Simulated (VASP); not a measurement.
Here is a VASP 6.6.1 calculation.

The input INCAR:

```
PREC     = Accurate       # precision mode
ENCUT    = 500            # plane-wave cutoff, eV
EDIFF    = 1E-7           # SCF threshold, eV
ISMEAR   = -1             # smearing method
SIGMA    = 0.15           # smearing width, eV
LREAL    = F              # projectors in reciprocal space
LASPH    = T              # aspherical terms in the spheres
NELM     = 120            # most SCF steps
ALGO     = Normal         # electronic algorithm
ISIF     = 3              # what is computed and relaxed
LWAVE    = F              # write WAVECAR
LCHARG   = F              # write CHGCAR
IBRION   = 2              # ionic algorithm
NSW      = 80             # ionic steps
EDIFFG   = -0.001         # ionic threshold
GGA_COMPAT= F            
NELMIN   = 4
```

KPOINTS

```
regular mesh
0
Gamma
  16 16 16
```

Contents of POSCAR:

```
Nb
1.0
   -1.6234688160      1.6234688160      1.6234688160
    1.6234688160     -1.6234688160      1.6234688160
    1.6234688160      1.6234688160     -1.6234688160
Nb
1
Direct
    0.0000000000      0.0000000000      0.0000000000
```

Potentials or basis: VASP PAW LDA potentials, release 64 (Nb_sv).

Run with:

```bash
$ cat potpaw_LDA.64/Nb_sv/POTCAR > POTCAR
$ mpirun -np 1 vasp_std > vasp.out
```

(1) Predict the relaxed cell.

(2) Estimate the space group after relaxing (to 0.1 Å).

Answers

(1) a = 2.813 Å, b = 2.813 Å, c = 2.813 Å, α = 109.47°, β = 109.47°, γ = 109.47°.

(2) Im-3m (No. 229).

Timing: the LDA cell relaxation behind this took 75 s of wall time on one MPI rank of Intel Xeon (Emerald Rapids). The host was shared with other jobs.
